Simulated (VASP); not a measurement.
**In3Se: single point with PBE**

Crystal: In3Se.

```xyz
4
Lattice="4.7937 -0.0010 0.0036 -0.0010 4.8027 -0.0168 0.0036 -0.0168 4.7743" Properties=species:S:1:pos:R:3 pbc="T T T"
In   -0.0069    2.4217    2.3328
In    2.3587   -0.0267    2.3523
In    2.3954    2.3915   -0.0234
Se   -0.0288   -0.0168   -0.0495
```

```json
{
  "Program": "VASP 6.6.1",
  "Task": "single point",
  "Functional": "PBE",
  "Potentials or basis": "VASP PAW PBE potentials, release 64 (In_d, Se)",
  "Cutoff": "500 eV",
  "k mesh": "2 × 2 × 2",
  "Occupations": "gaussian, width 0.1 eV",
  "Spin": "no spin polarisation",
  "Dipole correction": "no",
  "Further INCAR settings": "ALGO = Normal; EDIFF = 1e-06; NBANDS = 30"
}
```

```
Pressure               : 3.3 GPa
Largest force          : 0.144 eV/Å
Band gap on the k mesh : zero (an odd number of electrons rules out a gap without spin polarisation)
```

Forces on the atoms (eV/Å):
```
In   0.018  0.036  0.039
In  -0.001  0.070  0.050
In   0.054 -0.025  0.007
Se  -0.071 -0.081 -0.095
```

Stress tensor (GPa, compression positive):
```
3.37 0.02 0.00
0.02 3.39 0.02
0.00 0.02 3.09
```

Levels at points of the mesh, in eV from the Fermi level:
| k point | band 18 | band 19 | band 20 | band 21 | band 22 | band 23 | band 24 | band 25 | band 26 | band 27 |
| --- | --- | --- | --- | --- | --- | --- | --- | --- | --- | --- |
| (0.00, 0.00, 0.00) | -2.75 | -2.73 | -2.70 | -1.95 | -1.89 | 1.47 | 1.51 | 1.55 | 4.51 | 4.55 |
| (0.50, 0.00, 0.00) | -4.66 | -1.80 | -1.75 | -1.40 | -0.49 | 0.10 | 0.18 | 1.82 | 3.95 | 4.13 |
| (0.00, 0.50, 0.00) | -4.65 | -1.79 | -1.77 | -1.38 | -0.49 | 0.12 | 0.16 | 1.84 | 3.94 | 4.19 |
| (0.50, 0.50, 0.00) | -5.56 | -5.51 | -1.21 | -0.44 | -0.11 | -0.10 | 1.56 | 2.02 | 2.16 | 2.18 |
| (0.00, 0.00, 0.50) | -4.66 | -1.79 | -1.77 | -1.42 | -0.50 | 0.13 | 0.14 | 1.80 | 3.98 | 4.16 |
| (0.50, 0.00, 0.50) | -5.53 | -5.49 | -1.24 | -0.47 | -0.16 | -0.15 | 1.48 | 1.96 | 2.14 | 2.16 |
| (0.00, 0.50, 0.50) | -5.52 | -5.45 | -1.23 | -0.46 | -0.15 | -0.13 | 1.51 | 1.93 | 2.16 | 2.19 |
| (0.50, 0.50, 0.50) | -4.11 | -4.06 | -3.61 | -3.61 | -3.60 | -3.17 | 3.55 | 3.58 | 3.64 | 8.10 |

Wall time 24 s on 1 thread of Intel Xeon 8481C, with other jobs on the host, peak memory 0.21 GiB.

Caveat: the k points lie up to 0.66 Å⁻¹ apart, too coarse for converged energies and pressures of a metal; spin-orbit coupling is left out, which moves the levels of the heavy elements.
